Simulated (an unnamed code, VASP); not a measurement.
# La2AsN: VASP beside the unnamed code

```
N La As
1.0
     4.11697    0.00000    0.00000
     0.00000    4.11697    0.00000
     0.00000    0.00000    5.83943
N La As
1 2 1
Direct
  0.00000 0.00000 0.00000
  0.00000 0.00000 0.50000
  0.50000 0.50000 0.00000
  0.50000 0.50000 0.50000
```

Alike in both runs: task single point; functional r2SCAN; k mesh 6 × 6 × 4; occupations fermi-dirac, width 0.02 eV; no spin polarisation.

|  | VASP | unnamed code |
| --- | --- | --- |
| version | VASP 6.6.1 | unnamed code |
| potentials or method | VASP PAW PBE potentials, release 64 (N, La, As) | plane waves, PAW |
| plane-wave cutoff (eV) | 660 | 500 |
| valence electrons in the cell | 32 | 42 |

|  | VASP | unnamed code | unnamed code less VASP |
| --- | --- | --- | --- |
| pressure (GPa) | -0.1 | 0.0 | +0.14 |

VASP's potentials were made for PBE, not for r2SCAN. With one functional, cell and mesh, what is left measures potentials, basis and numerics. VASP's potentials hold 32 valence electrons a cell and the unnamed code's 42, so a difference there can come from the potentials and not from the codes.

Neither program's run includes spin-orbit coupling.

Run times:

|  | VASP | unnamed code |
| --- | --- | --- |
| wall time | not given | 6.8 s |
| run on | 1 core | 2 threads |
| processor | AMD EPYC 9R45 (Zen 5) | Arm Neoverse V2 |
| launch command | `mpirun -np 1 vasp_std > vasp.out` | `dft run input.yaml --threads 2 --pin off --max-ram 2764MiB --backend cpu --events-out ev --progress --plain --runs-dir out` |

Each run was timed once on a host shared with other jobs, which can slow it. A run may also have computed things that aren't shown. The unnamed code was a development build.
